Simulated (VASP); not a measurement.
# BeCd3S4 (P4/mmm) in VASP: single point with PBE

Aim: the single point of BeCd3S4 with PBE.

Program: VASP 6.6.1. These are calculated values, not measurements. Logs are shortened: lines on timing, memory, paths and dates and some standing lists are left out, and cuts for length are marked.

**1. The cell of the first run**

Symmetry: P4/mmm, No. 123, tetragonal system. The conventional cell has a = 3.858 Å, b = 3.858 Å, c = 10.352 Å, α = 90.00°, β = 90.00°, γ = 90.00°. Be (site symmetry 4/mmm) has 6 S at 2.23 to 2.73 Å within 3.0 Å. Within 3.3 Å of Cd (site symmetry 4mm) lie 6 S at 2.51 to 2.74 Å. Cd (site symmetry 4/mmm) has 6 S at 2.73 to 2.94 Å within 3.6 Å. S (site symmetry 4mm) has 1 Be at 2.23 Å and 5 Cd at 2.74 to 2.94 Å within 3.0 Å. S (site symmetry 4/mmm) has 2 Cd at 2.51 Å and 4 Be at 2.73 Å within 3.3 Å. Within 3.5 Å of S (site symmetry 4/mmm) lie 6 Cd at 2.66 to 2.73 Å.

The cell was generated, and may not be a known phase.

**2. Single point, PBE**

The input, INCAR:

```
ALGO = Normal
EDIFF = 1E-6
ENCUT = 600
GGA = PE
GGA_COMPAT = F
ISIF = 2
ISMEAR = 0
LASPH = T
LCHARG = F
LREAL = F
LWAVE = F
NBANDS = 41
NELM = 120
PREC = Accurate
SIGMA = 0.15
```

The input, KPOINTS:

```
k-points
0
Gamma
  3 3 2
```

The input, POSCAR:

```
BeCd3S4
1.0
    3.8580246186      0.0000000000      0.0000000000
    0.0000000000      3.8580246186      0.0000000000
    0.0000000000      0.0000000000     10.3518388614
Be Cd S
1 3 4
Direct
    0.0000000000      0.0000000000      0.0000000000
    0.5000000000      0.5000000000      0.7573794424
    0.0000000000      0.0000000000      0.5000000000
    0.5000000000      0.5000000000      0.2426205576
    0.0000000000      0.0000000000      0.2157919038
    0.5000000000      0.5000000000      0.0000000000
    0.0000000000      0.0000000000      0.7842080962
    0.5000000000      0.5000000000      0.5000000000
```

Potentials or basis: VASP PAW PBE potentials, release 64 (Be, Cd, S).

Started as:

```console
cat potpaw_PBE.64/Be/POTCAR potpaw_PBE.64/Cd/POTCAR potpaw_PBE.64/S/POTCAR > POTCAR
mpirun -np 1 vasp_std > vasp.out
```

OUTCAR:

```text
EDIFF = 1E-6
   ENCUT = 600
   GGA = PE
   ISIF = 2
   ISMEAR = 0
   LASPH = T
   LREAL = F
   NELM = 120
   PREC = Accurate

 ion  position               nearest neighbor table
   1  0.000  0.000  0.000-   5 2.23   7 2.23
   2  0.500  0.500  0.757-   6 2.51   8 2.66   7 2.74   7 2.74   7 2.74   7 2.74
   3  0.000  0.000  0.500-   8 2.73   8 2.73   8 2.73   8 2.73   5 2.94   7 2.94
   4  0.500  0.500  0.243-   6 2.51   8 2.66   5 2.74   5 2.74   5 2.74   5 2.74
   5  0.000  0.000  0.216-   1 2.23   4 2.74   4 2.74   4 2.74   4 2.74   3 2.94
   6  0.500  0.500  0.000-   2 2.51   4 2.51
   7  0.000  0.000  0.784-   1 2.23   2 2.74   2 2.74   2 2.74   2 2.74   3 2.94
   8  0.500  0.500  0.500-   2 2.66   4 2.66   3 2.73   3 2.73   3 2.73   3 2.73

  LATTYP: Found a simple tetragonal cell.
 ALAT       =     3.8580246186
 C/A-ratio  =     2.6831966835

  Lattice vectors:

 A1 = (   3.8580246186,   0.0000000000,   0.0000000000)
 A2 = (   0.0000000000,   3.8580246186,   0.0000000000)
 A3 = (   0.0000000000,   0.0000000000,  10.3518388614)

Analysis of symmetry for initial positions (statically):
=====================================================================
 Subroutine PRICEL returns:
 Original cell was already a primitive cell.

 Routine SETGRP: Setting up the symmetry group for a
 simple tetragonal supercell.

 Subroutine GETGRP returns: Found 16 space group operations
 (whereof 16 operations were pure point group operations)
 out of a pool of 16 trial point group operations.

The static configuration has the point symmetry D_4h.

Analysis of symmetry for dynamics (positions and initial velocities):
=====================================================================
 Subroutine PRICEL returns:
 Original cell was already a primitive cell.

 Routine SETGRP: Setting up the symmetry group for a
 simple tetragonal supercell.

 Subroutine GETGRP returns: Found 16 space group operations
 (whereof 16 operations were pure point group operations)
 out of a pool of 16 trial point group operations.

The dynamic configuration has the point symmetry D_4h.

 Subroutine INISYM returns: Found 16 space group operations
 (whereof 16 operations are pure point group operations),
 and found     1 'primitive' translations

----------------------------------------------------------------------------------------

                                     Primitive cell

  volume of cell :     154.0804

  direct lattice vectors                    reciprocal lattice vectors
     3.858024619  0.000000000  0.000000000     0.259200005  0.000000000  0.000000000
     0.000000000  3.858024619  0.000000000     0.000000000  0.259200005  0.000000000
     0.000000000  0.000000000 10.351838861     0.000000000  0.000000000  0.096601195

  length of vectors
     3.858024619  3.858024619 10.351838861     0.259200005  0.259200005  0.096601195

  position of ions in fractional coordinates (direct lattice)
     0.000000000  0.000000000  0.000000000
     0.500000000  0.500000000  0.757379442
     0.000000000  0.000000000  0.500000000
     0.500000000  0.500000000  0.242620558
     0.000000000  0.000000000  0.215791904
     0.500000000  0.500000000  0.000000000
     0.000000000  0.000000000  0.784208096
     0.500000000  0.500000000  0.500000000

  ion indices of the primitive-cell ions
   primitive index   ion index
                 1           1
                 2           2
                 3           3
                 4           4
                 5           5
                 6           6
                 7           7
                 8           8

----------------------------------------------------------------------------------------

 KPOINTS: k-points

Automatic generation of k-mesh.
 Grid dimensions read from file:
 generate k-points for:    3    3    2

 Generating k-lattice:

  Cartesian coordinates                     Fractional coordinates (reciprocal lattice)
     0.086400002  0.000000000  0.000000000     0.333333333  0.000000000  0.000000000
     0.000000000  0.086400002  0.000000000     0.000000000  0.333333333  0.000000000
     0.000000000  0.000000000  0.048300597     0.000000000  0.000000000  0.500000000

  Length of vectors
     0.086400002  0.086400002  0.048300597

  Shift w.r.t. Gamma in fractional coordinates (k-lattice)
     0.000000000  0.000000000  0.000000000

 Subroutine IBZKPT returns following result:
 ===========================================

 Found      6 irreducible k-points:

 Following reciprocal coordinates:
            Coordinates               Weight
  0.000000  0.000000  0.000000      1.000000
  0.333333  0.000000  0.000000      4.000000
  0.333333  0.333333  0.000000      4.000000
  0.000000  0.000000  0.500000      1.000000
  0.333333  0.000000  0.500000      4.000000
  0.333333  0.333333  0.500000      4.000000
   k-points           NKPTS =      6   k-points in BZ     NKDIM =      6   number of bands    NBANDS=     41
   number of dos      NEDOS =    301   number of ions     NIONS =      8
   total plane-waves  NPLWV =  86016
   dimension x,y,z NGX =    32 NGY =   32 NGZ =   84
   dimension x,y,z NGXF=    64 NGYF=   64 NGZF=  168
   ions per type =               1   3   4
   NGX,Y,Z   is equivalent  to a cutoff of  13.79, 13.79, 13.49 a.u.
   NGXF,Y,Z  is equivalent  to a cutoff of  27.58, 27.58, 26.98 a.u.
 SYSTEM =  unknown system
   PREC   = accura    normal or accurate (medium, high low for compatibility)
   ISTART =      0    job   : 0-new  1-cont  2-samecut
   ICHARG =      2    charge: 1-file 2-atom 10-const
   ISPIN  =      1    spin polarized calculation?
   LNONCOLLINEAR =      F non collinear calculations
   LSORBIT =      F    spin-orbit coupling
   LASPH  =      T    aspherical Exc in radial PAW
   ENCUT  =  600.0 eV  44.10 Ry    6.64 a.u.   7.71  7.71 20.68*2*pi/ulx,y,z
   NELM   =    120;   NELMIN=  2; NELMDL= -5     # of ELM steps
   EDIFF  = 0.1E-05   stopping-criterion for ELM
   LREAL  =      F    real-space projection
   EDIFFG = 0.1E-04   stopping-criterion for IOM
   NSW    =      0    number of steps for IOM
   IBRION =     -1    ionic relax: 0-MD 1-quasi-New 2-CG
   NFREE  =      0    steps in history (QN), initial steepest desc. (CG)
   ISIF   =      2    stress and relaxation
   ISYM   =      2    0-nonsym 1-usesym 2-fastsym
   POTIM  = 0.5000    time-step for ionic-motion
   TEBEG  =    0.0;   TEEND  =   0.0 temperature during run
   PSTRESS=    0.0 pullay stress
   NELECT =      62.0000    total number of electrons
   NUPDOWN=      -1.0000    fix difference up-down
   EMIN   =  10.00;   EMAX   =-10.00  energy-range for DOS
   EFERMI =   0.00;   METHOD = LEGACY
   ISMEAR =     0;   SIGMA  =   0.15  broadening in eV -4-tet -1-fermi 0-gaus
   EFERMI_NEDOS =   21; number of points for ismear=-14 and -15
   IALGO  =     38    algorithm
   IMIX   =      4    mixing-type and parameters
     AMIX     =   0.40;   BMIX     =  1.00
     AMIX_MAG =   1.60;   BMIX_MAG =  1.00
  volume/ion in A,a.u.               =      19.26       129.97
  Fermi-wavevector in a.u.,A,eV,Ry     =   1.208619  2.283960 19.874858  1.460761
  Thomas-Fermi vector in A             =   2.344222
   LORBIT       =      0    0 simple, 1 ext, 2 COOP (PROOUT), +10 PAW based schemes
   GGA     = PE    functional components
   LHFCALC =     F    Hartree Fock is set to
   AEXX    =    0.0000 exact exchange contribution
   IVDW    =     0    specifies the selected vdW correction
   LEPSILON=     F    determine dielectric tensor
   LRPA    =     F    only Hartree local field effects (RPA)
 non-spin polarized calculation
 Gauss-broadening in eV      SIGMA  =   0.15
  energy-cutoff  :      600.00
  volume of cell :      154.08
 maximum number of plane-waves:      5178
 NGX is ok and might be reduce to    32

 number of electron      61.9999987 magnetization

 Free energy of the ion-electron system (eV)
  ---------------------------------------------------
  ext. energy  EPLUGINS =         0.00000000
  ---------------------------------------------------
  free energy    TOTEN  =       -25.29134934 eV

  energy without entropy =      -25.26248836  energy(sigma->0) =      -25.27691885

 E-fermi :   3.5035     XC(G=0): -10.2336

 val. band max:        3.3909608926   @ k =   0.3333   0.0000   0.0000
 cond. band min:       3.5789177344   @ k =   0.0000   0.0000   0.5000
 fundamental gap:      0.1879568417
 Fermi energy:         3.5035341007

 k-point     1 :       0.0000    0.0000    0.0000
  band No.  band energies     occupation
      1      -9.9653      2.00000
      2      -9.3670      2.00000
      3      -9.0956      2.00000
      4      -8.0659      2.00000
      5      -5.1360      2.00000
      6      -4.9965      2.00000
[... 33 lines left out ...]
     40      10.4325      0.00000
     41      10.4329      0.00000

 k-point     2 :       0.3333    0.0000    0.0000
  band No.  band energies     occupation
      1      -9.4893      2.00000
      2      -8.9012      2.00000
      3      -8.6976      2.00000
      4      -8.0811      2.00000
      5      -5.2460      2.00000
      6      -5.1833      2.00000
[... 33 lines left out ...]
     40       9.7306      0.00000
     41       9.8110      0.00000

 k-point     3 :       0.3333    0.3333    0.0000
  band No.  band energies     occupation
      1      -9.3714      2.00000
      2      -8.7131      2.00000
      3      -8.6050      2.00000
      4      -8.0032      2.00000
      5      -5.0853      2.00000
      6      -5.0516      2.00000
[... 33 lines left out ...]
     40      10.0195      0.00000
     41      10.0614      0.00000

 k-point     4 :       0.0000    0.0000    0.5000
  band No.  band energies     occupation
      1      -9.9073      2.00000
      2      -9.5072      2.00000
      3      -9.0329      2.00000
      4      -8.0426      2.00000
      5      -5.1360      2.00000
      6      -4.9965      2.00000
[... 33 lines left out ...]
     40      10.6310      0.00000
     41      10.7256      0.00000

 k-point     5 :       0.3333    0.0000    0.5000
  band No.  band energies     occupation
      1      -9.4597      2.00000
      2      -8.9468      2.00000
      3      -8.7064      2.00000
      4      -8.0700      2.00000
      5      -5.2458      2.00000
      6      -5.1843      2.00000
[... 33 lines left out ...]
     40       9.6724      0.00000
     41       9.7326      0.00000

 k-point     6 :       0.3333    0.3333    0.5000
  band No.  band energies     occupation
      1      -9.3583      2.00000
      2      -8.6947      2.00000
      3      -8.6407      2.00000
      4      -8.0191      2.00000
      5      -5.0894      2.00000
      6      -5.0328      2.00000
[... 33 lines left out ...]
     40      10.0999      0.00000
     41      10.6670      0.00000

------------------------ aborting loop because EDIFF is reached ----------------------------------------

  FORCE on cell =-STRESS in cart. coord.  units (eV):
  Direction    XX          YY          ZZ          XY          YZ          ZX
  --------------------------------------------------------------------------------------
  -------------------------------------------------------------------------------------
  Total        0.4296180      0.4296180      0.1609916      0.0000000      0.0000000     -0.0000000
  in kB        4.4673046      4.4673046      1.6740418      0.0000000      0.0000000     -0.0000000
  external PRESSURE =       3.5362170 kB  Pullay stress =       0.0000000 kB

 VOLUME and BASIS-vectors are now :
 -----------------------------------------------------------------------------
  energy-cutoff  :      600.00
  volume of cell :      154.08
      direct lattice vectors                 reciprocal lattice vectors
     3.858024619  0.000000000  0.000000000     0.259200005  0.000000000  0.000000000
     0.000000000  3.858024619  0.000000000     0.000000000  0.259200005  0.000000000
     0.000000000  0.000000000 10.351838861     0.000000000  0.000000000  0.096601195

 POSITION                                       TOTAL-FORCE (eV/Angst)
 -----------------------------------------------------------------------------------
      0.00000      0.00000      0.00000         0.000000      0.000000     -0.000000
      1.92901      1.92901      7.84027         0.000000     -0.000000      0.039444
      0.00000      0.00000      5.17592         0.000000      0.000000     -0.000000
      1.92901      1.92901      2.51157        -0.000000     -0.000000     -0.039444
      0.00000      0.00000      2.23384         0.000000      0.000000     -0.028039
      1.92901      1.92901      0.00000         0.000000      0.000000     -0.000000
      0.00000      0.00000      8.11800         0.000000      0.000000      0.028039
      1.92901      1.92901      5.17592         0.000000      0.000000     -0.000000
 -----------------------------------------------------------------------------------
    total drift:                                0.000000     -0.000000      0.000000

  FREE ENERGIE OF THE ION-ELECTRON SYSTEM (eV)
  ---------------------------------------------------
  free  energy   TOTEN  =       -25.2913493409 eV

  energy  without entropy=      -25.2624883558  energy(sigma->0) =      -25.27691885
```

Run time: 57 s. Hardware: 1 thread of Intel Xeon (Emerald Rapids), shared host; peak memory 0.29 GiB.

What came out:

| Property | Result |
| --- | --- |
| Free energy | -25.2913 eV |
| Pressure | 0.4 GPa |
| Largest force | 0.039 eV/Å |
| Band gap on the k mesh | zero (bands 31 and 32 overlap by 0.16 eV) |

Forces in eV/Å, atoms in the order of the input:
```
Be   0.000  0.000  0.000
Cd   0.000  0.000  0.039
Cd   0.000  0.000  0.000
Cd   0.000  0.000 -0.039
S    0.000  0.000 -0.028
S    0.000  0.000  0.000
S    0.000  0.000  0.028
S    0.000  0.000  0.000
```

Stress tensor (GPa, compression positive):
```
0.45 0.00 0.00
0.00 0.45 0.00
0.00 0.00 0.17
```

Caveat: the k points lie up to 0.54 Å⁻¹ apart; semilocal functionals underestimate gaps, and a narrow one can read as zero.

The gap in the log of VASP goes by the Fermi energy; the results here count the filled bands.